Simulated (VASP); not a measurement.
# ThB (Fm-3m) in VASP: a series of runs

ThB is run at these levels: PBE; tasks: single point.

Everything below comes from runs of VASP 6.6.1. Logs are shortened: lines on timing, memory, paths and dates and some standing lists are left out, and cuts for length are marked.

## (1) The cell of the first run

Symmetry: Fm-3m, No. 225, cubic system. The conventional cell has a = 5.730 Å, b = 5.730 Å, c = 5.730 Å, α = 90.00°, β = 90.00°, γ = 90.00°. Th (site symmetry m-3m) has 6 B at 2.87 Å within 3.8 Å. B (site symmetry m-3m) has 6 Th at 2.87 Å within 3.8 Å.

## (2) Single point, PBE

INCAR

```
SYSTEM = ThB
PREC     = Accurate       ! precision mode
ENCUT    = 520            ! plane-wave cutoff, eV
EDIFF    = 1E-6           ! SCF threshold, eV
ISMEAR   = 0              ! smearing method
SIGMA    = 0.05           ! smearing width, eV
LREAL    = .False.        ! projectors in reciprocal space
LASPH    = .True.         ! aspherical terms in the spheres
NELM     = 80             ! most SCF steps
ALGO     = Fast           ! electronic algorithm
ISIF     = 2              ! what is computed and relaxed
LWAVE    = .False.        ! write WAVECAR
LCHARG   = .False.        ! write CHGCAR
GGA      = PE             ! functional
NBANDS   = 14             ! bands
```

KPOINTS

```
Automatic mesh
0
Gamma
  6 6 6
  0 0 0
```

POSCAR

```
ThB
1.0
    0.0000000000      2.8651395027      2.8651395027
    2.8651395027      0.0000000000      2.8651395027
    2.8651395027      2.8651395027      0.0000000000
Th B
1 1
Direct
    0.5000000000      0.5000000000      0.5000000000
    0.0000000000      0.0000000000      0.0000000000
```

Potentials or basis: VASP PAW PBE potentials, release 64 (Th, B).

The run is started by

```bash
$ cat potpaw_PBE.64/Th/POTCAR potpaw_PBE.64/B/POTCAR > POTCAR
$ mpirun -np 1 vasp_std > vasp.out
```

OUTCAR:

```text
SYSTEM = ThB
   PREC = Accurate
   ENCUT = 520
   EDIFF = 1E-6
   ISMEAR = 0
   LREAL = .False.
   LASPH = .True.
   NELM = 80
   ISIF = 2
   GGA = PE

 ion  position               nearest neighbor table
   1  0.500  0.500  0.500-   2 2.87   2 2.87   2 2.87   2 2.87   2 2.87   2 2.87
   2  0.000  0.000  0.000-   1 2.87   1 2.87   1 2.87   1 2.87   1 2.87   1 2.87

  LATTYP: Found a face centered cubic cell.
 ALAT       =     5.7302790054

  Lattice vectors:

 A1 = (   0.0000000000,   2.8651395027,   2.8651395027)
 A2 = (   2.8651395027,   0.0000000000,   2.8651395027)
 A3 = (   2.8651395027,   2.8651395027,   0.0000000000)

Analysis of symmetry for initial positions (statically):
=====================================================================
 Subroutine PRICEL returns:
 Original cell was already a primitive cell.

 Routine SETGRP: Setting up the symmetry group for a
 face centered cubic supercell.

 Subroutine GETGRP returns: Found 48 space group operations
 (whereof 48 operations were pure point group operations)
 out of a pool of 48 trial point group operations.

The static configuration has the point symmetry O_h .

Analysis of symmetry for dynamics (positions and initial velocities):
=====================================================================
 Subroutine PRICEL returns:
 Original cell was already a primitive cell.

 Routine SETGRP: Setting up the symmetry group for a
 face centered cubic supercell.

 Subroutine GETGRP returns: Found 48 space group operations
 (whereof 48 operations were pure point group operations)
 out of a pool of 48 trial point group operations.

The dynamic configuration has the point symmetry O_h .

 Subroutine INISYM returns: Found 48 space group operations
 (whereof 48 operations are pure point group operations),
 and found     1 'primitive' translations

----------------------------------------------------------------------------------------

                                     Primitive cell

  volume of cell :      47.0400

  direct lattice vectors                    reciprocal lattice vectors
     0.000000000  2.865139503  2.865139503    -0.174511572  0.174511572  0.174511572
     2.865139503  0.000000000  2.865139503     0.174511572 -0.174511572  0.174511572
     2.865139503  2.865139503  0.000000000     0.174511572  0.174511572 -0.174511572

  length of vectors
     4.051919143  4.051919143  4.051919143     0.302262910  0.302262910  0.302262910

  position of ions in fractional coordinates (direct lattice)
     0.500000000  0.500000000  0.500000000
     0.000000000  0.000000000  0.000000000

  ion indices of the primitive-cell ions
   primitive index   ion index
                 1           1
                 2           2

----------------------------------------------------------------------------------------

 KPOINTS: Automatic mesh

Automatic generation of k-mesh.
 Grid dimensions read from file:
 generate k-points for:    6    6    6

 Generating k-lattice:

  Cartesian coordinates                     Fractional coordinates (reciprocal lattice)
    -0.029085262  0.029085262  0.029085262     0.166666667  0.000000000  0.000000000
     0.029085262 -0.029085262  0.029085262     0.000000000  0.166666667  0.000000000
     0.029085262  0.029085262 -0.029085262     0.000000000  0.000000000  0.166666667

  Length of vectors
     0.050377152  0.050377152  0.050377152

  Shift w.r.t. Gamma in fractional coordinates (k-lattice)
     0.000000000  0.000000000  0.000000000

 Subroutine IBZKPT returns following result:
 ===========================================

 Found     16 irreducible k-points:

 Following reciprocal coordinates:
            Coordinates               Weight
  0.000000  0.000000  0.000000      1.000000
  0.166667  0.000000  0.000000      8.000000
  0.333333  0.000000  0.000000      8.000000
  0.500000  0.000000  0.000000      4.000000
  0.166667  0.166667  0.000000      6.000000
  0.333333  0.166667  0.000000     24.000000
[... 8 lines left out ...]
 -0.333333  0.333333  0.166667     24.000000
 -0.333333  0.500000  0.166667     12.000000
   k-points           NKPTS =     16   k-points in BZ     NKDIM =     16   number of bands    NBANDS=     14
   number of dos      NEDOS =    301   number of ions     NIONS =      2
   total plane-waves  NPLWV =  27000
   dimension x,y,z NGX =    30 NGY =   30 NGZ =   30
   dimension x,y,z NGXF=    60 NGYF=   60 NGZF=   60
   ions per type =               1   1
   NGX,Y,Z   is equivalent  to a cutoff of  12.31, 12.31, 12.31 a.u.
   NGXF,Y,Z  is equivalent  to a cutoff of  24.62, 24.62, 24.62 a.u.
 SYSTEM =  ThB
   PREC   = accura    normal or accurate (medium, high low for compatibility)
   ISTART =      0    job   : 0-new  1-cont  2-samecut
   ICHARG =      2    charge: 1-file 2-atom 10-const
   ISPIN  =      1    spin polarized calculation?
   LNONCOLLINEAR =      F non collinear calculations
   LSORBIT =      F    spin-orbit coupling
   LASPH  =      T    aspherical Exc in radial PAW
   ENCUT  =  520.0 eV  38.22 Ry    6.18 a.u.   7.53  7.53  7.53*2*pi/ulx,y,z
   NELM   =     80;   NELMIN=  2; NELMDL= -5     # of ELM steps
   EDIFF  = 0.1E-05   stopping-criterion for ELM
   LREAL  =      F    real-space projection
   EDIFFG = 0.1E-04   stopping-criterion for IOM
   NSW    =      0    number of steps for IOM
   IBRION =     -1    ionic relax: 0-MD 1-quasi-New 2-CG
   NFREE  =      0    steps in history (QN), initial steepest desc. (CG)
   ISIF   =      2    stress and relaxation
   ISYM   =      2    0-nonsym 1-usesym 2-fastsym
   POTIM  = 0.5000    time-step for ionic-motion
   TEBEG  =    0.0;   TEEND  =   0.0 temperature during run
   PSTRESS=    0.0 pullay stress
   NELECT =      15.0000    total number of electrons
   NUPDOWN=      -1.0000    fix difference up-down
   EMIN   =  10.00;   EMAX   =-10.00  energy-range for DOS
   EFERMI =   0.00;   METHOD = LEGACY
   ISMEAR =     0;   SIGMA  =   0.05  broadening in eV -4-tet -1-fermi 0-gaus
   EFERMI_NEDOS =   21; number of points for ismear=-14 and -15
   IALGO  =     68    algorithm
   IMIX   =      4    mixing-type and parameters
     AMIX     =   0.40;   BMIX     =  1.00
     AMIX_MAG =   1.60;   BMIX_MAG =  1.00
  volume/ion in A,a.u.               =      23.52       158.72
  Fermi-wavevector in a.u.,A,eV,Ry     =   1.118449  2.113562 17.019908  1.250928
  Thomas-Fermi vector in A             =   2.255080
   LORBIT       =      0    0 simple, 1 ext, 2 COOP (PROOUT), +10 PAW based schemes
   GGA     = PE    functional components
   LHFCALC =     F    Hartree Fock is set to
   AEXX    =    0.0000 exact exchange contribution
   IVDW    =     0    specifies the selected vdW correction
   LEPSILON=     F    determine dielectric tensor
   LRPA    =     F    only Hartree local field effects (RPA)
 non-spin polarized calculation
 RMM-DIIS sequential band-by-band and
 Gauss-broadening in eV      SIGMA  =   0.05
  energy-cutoff  :      520.00
  volume of cell :       47.04
 maximum number of plane-waves:      1303
   NGX = 15   NGY = 15   NGZ = 15

 number of electron      15.0000001 magnetization

 Free energy of the ion-electron system (eV)
  ---------------------------------------------------
  ext. energy  EPLUGINS =         0.00000000
  ---------------------------------------------------
  free energy    TOTEN  =       -13.81923281 eV

  energy without entropy =      -13.81322564  energy(sigma->0) =      -13.81622922

 E-fermi :   5.0489     XC(G=0): -10.3192

 val. band max:        5.0135179245   @ k =   0.5000   0.3333   0.0000
 cond. band min:       5.0542284138   @ k =  -0.3333   0.3333   0.0000
 fundamental gap:      0.0407104893
 Fermi energy:         5.0488959244

 k-point     1 :       0.0000    0.0000    0.0000
  band No.  band energies     occupation
      1     -33.9517      2.00000
      2     -11.4116      2.00000
      3     -11.4116      2.00000
      4     -11.4116      2.00000
      5      -1.8219      2.00000
      6       5.6598      0.00000
      7       5.6598      0.00000
      8       5.6598      0.00000
      9       6.8120      0.00000
     10       6.8120      0.00000
     11       6.8120      0.00000
     12       7.0352      0.00000
     13       8.5163      0.00000
     14       8.5169      0.00000

 k-point     2 :       0.1667    0.0000    0.0000
  band No.  band energies     occupation
      1     -33.9402      2.00000
      2     -11.6621      2.00000
      3     -11.4345      2.00000
      4     -11.4345      2.00000
      5      -1.2348      2.00000
      6       4.6904      2.00000
      7       5.1221      0.03843
      8       5.1221      0.03843
      9       6.4286      0.00000
     10       7.0745      0.00000
     11       7.0745      0.00000
     12       7.8588      0.00000
     13       8.2997      0.00000
     14       8.2998      0.00000

 k-point     3 :       0.3333    0.0000    0.0000
  band No.  band energies     occupation
      1     -33.9171      2.00000
      2     -12.1119      2.00000
      3     -11.4797      2.00000
      4     -11.4797      2.00000
      5       0.0861      2.00000
      6       3.1378      2.00000
      7       4.3672      2.00000
      8       4.3672      2.00000
      9       6.7173      0.00000
     10       7.4521      0.00000
     11       7.4521      0.00000
     12       8.2759      0.00000
     13       8.2759      0.00000
     14       8.3235      0.00000
[... 188 lines left out ...]
 k-point    15 :      -0.3333    0.3333    0.1667
  band No.  band energies     occupation
      1     -33.8939      2.00000
      2     -12.0990      2.00000
      3     -11.8586      2.00000
      4     -11.6440      2.00000
      5       0.1548      2.00000
      6       3.4067      2.00000
      7       4.8114      2.00000
      8       4.8911      1.99999
      9       7.0263      0.00000
     10       7.0616      0.00000
     11       7.8249      0.00000
     12       8.0202      0.00000
     13       8.2443      0.00000
     14       8.4962      0.00000

 k-point    16 :      -0.3333    0.5000    0.1667
  band No.  band energies     occupation
      1     -33.8900      2.00000
      2     -12.0870      2.00000
      3     -11.8488      2.00000
      4     -11.7420      2.00000
      5      -0.3124      2.00000
      6       4.4270      2.00000
      7       4.6698      2.00000
      8       5.3056      0.00000
      9       6.4860      0.00000
     10       7.4904      0.00000
     11       7.9230      0.00000
     12       8.0266      0.00000
     13       8.1729      0.00000
     14       8.3116      0.00000

------------------------ aborting loop because EDIFF is reached ----------------------------------------

  FORCE on cell =-STRESS in cart. coord.  units (eV):
  Direction    XX          YY          ZZ          XY          YZ          ZX
  --------------------------------------------------------------------------------------
  -------------------------------------------------------------------------------------
  Total       -2.5724326     -2.5724326     -2.5724326      0.0000000      0.0000000     -0.0000000
  in kB      -87.6167777    -87.6167777    -87.6167777      0.0000000      0.0000000     -0.0000000
  external PRESSURE =     -87.6167777 kB  Pullay stress =       0.0000000 kB

 VOLUME and BASIS-vectors are now :
 -----------------------------------------------------------------------------
  energy-cutoff  :      520.00
  volume of cell :       47.04
      direct lattice vectors                 reciprocal lattice vectors
     0.000000000  2.865139503  2.865139503    -0.174511572  0.174511572  0.174511572
     2.865139503  0.000000000  2.865139503     0.174511572 -0.174511572  0.174511572
     2.865139503  2.865139503  0.000000000     0.174511572  0.174511572 -0.174511572

 POSITION                                       TOTAL-FORCE (eV/Angst)
 -----------------------------------------------------------------------------------
      2.86514      2.86514      2.86514         0.000000     -0.000000      0.000000
      0.00000      0.00000      0.00000        -0.000000      0.000000      0.000000
 -----------------------------------------------------------------------------------
    total drift:                               -0.000000     -0.000000      0.000000

  FREE ENERGIE OF THE ION-ELECTRON SYSTEM (eV)
  ---------------------------------------------------
  free  energy   TOTEN  =       -13.8192328096 eV

  energy  without entropy=      -13.8132256372  energy(sigma->0) =      -13.81622922
```

Wall time 19 s (1 thread of Intel Xeon Platinum 8559C (Emerald Rapids), shared host); peak memory 0.17 GiB.

What came out:

| Property | Result |
| --- | --- |
| Free energy | -13.8192 eV |
| Pressure | -8.8 GPa |
| Band gap on the k mesh | zero (an odd number of electrons rules out a gap without spin polarisation) |

Caveat: the cell stands under tension; spin-orbit coupling is left out, which moves the levels of the heavy elements; an odd number of electrons without spin polarisation forces a metal; a magnetic or distorted state may lie lower.

## (3) Single point, PBE

This run uses another cell than the first one, of 20.66 Å³/atom.

INCAR

```
SYSTEM = ThB
PREC = Accurate
ENCUT = 520
EDIFF = 1E-6
ISMEAR = 0
SIGMA = 0.05
LREAL = .False.
LASPH = .True.
NELM = 60
ALGO = Fast
ISIF = 2
LWAVE = .False.
LCHARG = .True.
GGA = PE
LELF = .True.
LVHAR = .True.
NBANDS = 14
```

KPOINTS

```
Automatic mesh
0
Gamma
  10 10 10
  0 0 0
```

POSCAR

```
ThB
1.0
    0.0000000000      2.7439584331      2.7439584331
    2.7439584331      0.0000000000      2.7439584331
    2.7439584331      2.7439584331      0.0000000000
Th B
1 1
Direct
    0.5000000000      0.5000000000      0.5000000000
    0.0000000000      0.0000000000      0.0000000000
```

Potentials or basis: VASP PAW PBE potentials, release 64 (Th, B).

The run is started by

```bash
$ cat potpaw_PBE.64/Th/POTCAR potpaw_PBE.64/B/POTCAR > POTCAR
$ mpirun -np 1 vasp_std > vasp.out
```

It took 43 s on 1 thread of Intel Xeon Platinum 8559C (Emerald Rapids), shared host; peak memory 0.19 GiB.

The run converged. Its results:

```yaml
Free_energy: -13.9957 eV
Pressure: 0.9 GPa
Band_gap_on_the_k_mesh: zero (an odd number of electrons rules out a gap without spin polarisation)
```

Levels at points of the mesh, in eV from the Fermi level:
```tsv
k point	band 5	band 6	band 7	band 8	band 9	band 10	band 11	band 12
(0.00, 0.00, 0.00)	-7.21	0.51	0.51	0.51	1.78	1.78	1.78	2.07
(0.50, 0.00, 0.00)	-3.53	-3.42	-1.28	-1.28	2.37	2.83	2.83	3.76
(0.50, 0.50, 0.00)	-6.30	-0.97	0.92	0.92	1.19	3.08	3.31	3.50
```

Caveat: spin-orbit coupling is left out, which moves the levels of the heavy elements; an odd number of electrons without spin polarisation forces a metal; a magnetic or distorted state may lie lower.

The gap in the log of VASP goes by the Fermi energy; the results here count the filled bands.